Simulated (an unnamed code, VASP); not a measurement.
**One calculation of KTaO3, two programs**

Contents of INCAR:

```
SYSTEM = KTaO3
ALGO = Normal ; EDIFF = 1E-6
ENCUT = 700 ; GGA = PS
GGA_COMPAT = .FALSE. ; ISIF = 2
ISMEAR = 0 ; LASPH = .TRUE.
LCHARG = .FALSE. ; LREAL = .FALSE.
LWAVE = .FALSE. ; NBANDS = 28
NELM = 120 ; PREC = Accurate
SIGMA = 0.05
```

Contents of KPOINTS:

```
k-points
0
G
  8 8 8
  0 0 0
```

File POSCAR:

```
KTaO3
1.0
    3.8097778847      0.0000000000      0.0000000000
    0.0000000000      3.8097778847      0.0000000000
    0.0000000000      0.0000000000      4.1286562936
K Ta O
1 1 3
Direct
    0.5000000000      0.5000000000      0.5000000000
    0.0000000000      0.0000000000      0.0000000000
    0.5000000000      0.0000000000      0.0000000000
    0.0000000000      0.5000000000      0.0000000000
    0.0000000000      0.0000000000      0.5000000000
```

Input for the unnamed code:

```yaml
crystal:
  lattice:
    - [3.8097778847, 0.0, 0.0]
    - [0.0, 3.8097778847, 0.0]
    - [0.0, 0.0, 4.1286562936]
  atoms:
    - { symbol: K, position: [0.5, 0.5, 0.5] }
    - { symbol: Ta, position: [0.0, 0.0, 0.0] }
    - { symbol: O, position: [0.5, 0.0, 0.0] }
    - { symbol: O, position: [0.0, 0.5, 0.0] }
    - { symbol: O, position: [0.0, 0.0, 0.5] }
basis:
  ecutwfc: 520.0
kpoints:
  mp_grid: { grid: [8, 8, 8] }
hamiltonian:
  xc: pbesol
  pseudopotentials: { kind: paw }
scf:
  occupations: { method: gaussian, width: 0.05 }
output:
  forces: true
  stress: true
  eigenvalues: true
```

Alike in both runs: task single point; functional PBEsol; k mesh 8 × 8 × 8; occupations gaussian, width 0.05 eV; no spin polarisation.

|  | VASP | unnamed code |
| --- | --- | --- |
| version | VASP 6.6.1 | unnamed code |
| potentials or method | VASP PAW PBE potentials, release 64 (K_sv, Ta_sv_GW, O) | scalar-relativistic, plane waves, PAW |
| plane-wave cutoff (eV) | 700 | 520 |
| valence electrons in the cell | 40 | 40 |

```tsv
	VASP	unnamed code	unnamed code less VASP
gap on the k mesh at the Fermi level (eV)	2.14	2.14	+0.009
least direct gap on the mesh (eV)	2.63	2.63	+0.004
pressure (GPa)	15.8	15.3	-0.45
traceless stress, the component that is largest in VASP (GPa)	-23.25	-22.94	+0.310
```

VASP's potentials were made for PBE, not for PBEsol. With one functional, cell and mesh, what is left measures potentials, basis and numerics.

Neither program's run includes spin-orbit coupling.

Run times:

|  | unnamed code | VASP |
| --- | --- | --- |
| wall time | 17 s | not given |
| run on | 1 thread | 1 core |
| processor | Arm Neoverse N1 | Intel Xeon Platinum 8375C (Ice Lake) |
| launch command | `dft run input.yaml --threads 1 --pin off --max-ram 2048MiB --backend cpu --events-out ev --progress --plain --runs-dir out` | `mpirun -np 1 vasp_std > vasp.out` |

Each run was timed once on a shared host, so it is rough. A time includes anything else that the run computed. The unnamed code was a development build. These times show the scale of the cost.
